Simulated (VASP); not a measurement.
ScAlH6:

```
Sc Al H
1.0
     2.96187    1.71003    1.89570
    -2.96187    1.71003    1.89570
     0.00000   -3.42007    1.89570
Sc Al H
1 1 6
Cartesian
  0.0000 0.0000 2.8435
  0.0000 0.0000 0.0000
  1.8349 1.0594 3.0113
  -1.8349 1.0594 3.0113
  0.0000 -2.1188 3.0113
  -1.8349 -1.0594 2.6758
  1.8349 -1.0594 2.6758
  0.0000 2.1188 2.6758
```

```yaml
Program: VASP 6.6.1
Task: relaxation of cell and atoms
Functional: r2SCAN
Dispersion: rVV10
Potentials_or_basis: VASP PAW PBE potentials, release 64 (Sc_sv, Al, H)
Cutoff: 600 eV
k_mesh: 6 × 6 × 6
Occupations: fermi-dirac, width 0.03 eV
Spin: no spin polarisation
```

At the start: pressure 0.7 GPa; volume 7.20 Å³/atom.

Question: How do energy, volume and symmetry change on relaxing?

Answer: Over 8 steps the energy falls by 3.7 meV/atom and the volume is 7.35 Å³/atom (+2.1 %); space group R-3m (No. 166, to 0.1 Å) before and after.

The path:
| step | energy change (eV) | largest force (eV/Å) | pressure (GPa) | volume (Å³) |
| --- | --- | --- | --- | --- |
| 1 | 0.0000 | 0.2852 | 0.68 | 57.61 |
| 2 | -0.0191 | 0.1473 | 0.77 | 57.87 |
| 3 | -0.0267 | 0.0510 | 0.94 | 58.17 |
| 4 | -0.0289 | 0.0304 | 0.17 | 58.65 |
| 5 | -0.0291 | 0.0224 | -0.18 | 58.87 |
| 6 | -0.0291 | 0.0232 | -0.14 | 58.85 |
| 7 | -0.0294 | 0.0138 | -0.08 | 58.82 |
| 8 | -0.0294 | 0.0060 | -0.02 | 58.79 |

Final structure:
```
Sc Al H
1.0
     2.98716    1.72464    1.90195
    -2.98716    1.72464    1.90195
     0.00000   -3.44928    1.90195
Sc Al H
1 1 6
Direct
  0.50000 0.50000 0.50000
  0.00000 0.00000 0.00000
  0.94092 0.31659 0.31659
  0.31659 0.94092 0.31659
  0.31659 0.31659 0.94092
  0.05908 0.68341 0.68341
  0.68341 0.05908 0.68341
  0.68341 0.68341 0.05908
```

Caveat: the PAW data sets were made with another functional, which shifts forces and pressure a little.

Time and hardware: the VASP run behind this (8 atoms in its input) needed 13 min (wall time) on one MPI rank of Intel Xeon 6975P-C (Granite Rapids). Command: `mpirun -np 1 vasp_std > vasp.out`. The host was shared with other jobs, which can slow a run.
